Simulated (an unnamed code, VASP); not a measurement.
Two plane-wave programs on ZnS3

```
Zn S
1.0
     4.85357    0.00000    0.00000
     0.00000    4.85357    0.00000
     0.00000    0.00000    2.76692
Zn S
1 3
Direct
  0.00000 0.00000 0.00000
  0.50000 0.50000 0.00000
  0.00000 0.50000 0.50000
  0.50000 0.00000 0.50000
```

Change from the starting cell: species swapped into the Zr3Ag type (P4/mmm, No. 123).

Alike in both runs: functional PBE; k mesh 4 × 4 × 6; occupations gaussian, width 0.1 eV; no spin polarisation.

The unnamed code relaxed the structure, and its values are those at the end. VASP's run is a single point on that final structure, the one shown.

```csv
,VASP,unnamed code
version,VASP 6.6.1,unnamed code
potentials or method,"VASP PAW PBE potentials, release 64 (Zn, S)","scalar-relativistic, plane waves, PAW"
plane-wave cutoff (eV),520,420
valence electrons in the cell,30,30
```

```csv
,VASP,unnamed code,unnamed code less VASP
gap on the k mesh at the Fermi level (eV),none,none,-
pressure (GPa),0.0,0.0,+0.03
```

A gap of «none» marks a metal or a gap that the smearing closes.

The k mesh is coarse, so the values compare programs but aren't converged.

Time and hardware:

|  | unnamed code | VASP |
| --- | --- | --- |
| wall time | 11 s | not given |
| run on | 1 thread | 1 core |
| processor | Intel Xeon at 2.7 GHz | Intel Xeon 6975P-C (Granite Rapids) |
| launch command | `dft run input.yaml --threads 1 --pin off --max-ram 2560MiB --backend cpu --events-out ev --progress --plain --runs-dir out` | `mpirun -np 1 vasp_std > vasp.out` |

Each run was timed once on a host shared with other jobs, which can slow it. The unnamed code's time covers its whole relaxation, of 4 steps. The unnamed code was a development build.
